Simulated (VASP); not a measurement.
Write the native input for VASP 6.6.1 that does the following.

```yaml
Task: electric field gradients
Functional: PBE
Potentials_or_basis: VASP PAW PBE potentials, release 64 (Bi_d, Te)
Cutoff: 520 eV
k_mesh: 7 × 7 × 7
Occupations: fermi-dirac, width 0.08 eV
Spin: no spin polarisation
Dipole_correction: no
Further_INCAR_settings: ALGO = Normal; EDIFF = 1e-08; NBANDS = 32
```

The structure of Bi2Te3 lies in POSCAR:

```
Bi2Te3
1.0
    2.0215235665      1.0807494043     10.1137830497
   -2.3644775503      1.1465394211     10.1795730664
   -0.1145011661     -2.6847439754     10.2036538839
Bi Te
2 3
Direct
    0.4000000000      0.4000000000      0.4000000000
    0.6000000000      0.6000000000      0.6000000000
    0.0000000000      0.0000000000      0.0000000000
    0.2095000000      0.2095000000      0.2095000000
    0.7905000000      0.7905000000      0.7905000000
```

This cell differs from its parent crystal: equal xy, yz and zx shear strains of -3 %.

One way to write it, as run:

INCAR

```
PREC     = Accurate       # precision mode
ENCUT    = 520            # plane-wave cutoff, eV
EDIFF    = 1E-8           # SCF threshold, eV
ISMEAR   = -1             # smearing method
SIGMA    = 0.08           # smearing width, eV
LREAL    = F              # projectors in reciprocal space
LASPH    = T              # aspherical terms in the spheres
NELM     = 100            # most SCF steps
ALGO     = Normal         # electronic algorithm
ISIF     = 2              # what is computed and relaxed
LWAVE    = F              # write WAVECAR
LCHARG   = F              # write CHGCAR
GGA      = PE             # functional
LEFG     = T            
NBANDS   = 32             # bands
KPAR     = 4
```

KPOINTS

```
Automatic mesh
0
Gamma
  7 7 7
```

Potentials or basis: VASP PAW PBE potentials, release 64 (Bi_d, Te).

Run with:

```sh
$ cat potpaw_PBE.64/Bi_d/POTCAR potpaw_PBE.64/Te/POTCAR > POTCAR
$ mpirun -np 4 vasp_std > vasp.out
```

Results of the run:

```
Pressure                                : 2.0 GPa
Largest force                           : 0.231 eV/Å
Band gap on the k mesh                  : 0.23 eV
Largest electric field gradient by atom : Bi -76.4; Te +97.3, -37.4 (each value once) V/Å²
```

Caveat: the cell differs from its parent crystal (equal xy, yz and zx shear strains of -3 %); without QUAD_EFG the Cq values of the log hold for a quadrupole moment of 1 mb, not for the nuclei; spin-orbit coupling is left out, which moves the levels of the heavy elements.

It took 54 min on 4 MPI ranks on AMD EPYC 7R43 64-Core Processor (Zen 3), with other jobs on the host, peak memory 1.4 GiB a rank.
